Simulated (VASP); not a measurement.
Write the native input for VASP 6.6.1 that does the following.

- Task: relaxation of shape and atoms at fixed volume
- Functional: PBE
- Dispersion: D3(BJ)
- Potentials or basis: VASP PAW PBE potentials, release 64 (P)
- Cutoff: 600 eV
- k mesh: 18 × 18 × 18
- Occupations: gaussian, width 0.1 eV
- Spin: no spin polarisation
- Dipole correction: no
- Further INCAR settings: ALGO = Normal; EDIFF = 1e-06; IBRION = 2; EDIFFG = -0.01; NSW = 50; ISIF = 4

The structure of P lies in POSCAR:

```
P
1.0
    2.3581187155      0.0000000000      0.0000000000
    0.0000000000      2.3581187155      0.0000000000
    0.0000000000      0.0000000000      2.3582248474
P
1
Direct
    0.0000000000      0.0000000000      0.0000000000
```

This isn't the form of P at room conditions, which is orthorhombic.

One way to write it, as run:

INCAR

```
PREC = Accurate
ENCUT = 600
EDIFF = 1E-6
ISMEAR = 0
SIGMA = 0.1
LREAL = F
LASPH = T
NELM = 60
ALGO = Normal
ISIF = 4
LWAVE = F
LCHARG = F
GGA = PE
IVDW = 12
IBRION = 2
NSW = 50
EDIFFG = -0.01
```

KPOINTS

```
Automatic mesh
0
Gamma
  18 18 18
```

Potentials or basis: VASP PAW PBE potentials, release 64 (P).

Run with:

```console
$ cat potpaw_PBE.64/P/POTCAR > POTCAR
$ mpirun -np 1 vasp_std > vasp.out
```

Results of the run:

* Pressure after relaxing: 8.7 GPa
* Band gap on the k mesh: zero (an odd number of electrons rules out a gap without spin polarisation)
* Dispersion energy per atom: -0.539 eV

Caveat: an odd number of electrons without spin polarisation forces a metal; a magnetic or distorted state may lie lower.

Run time: 15 s on 1 thread of Intel(R) Xeon(R) 6975P-C (Granite Rapids) (shared host), peak memory 0.17 GiB.
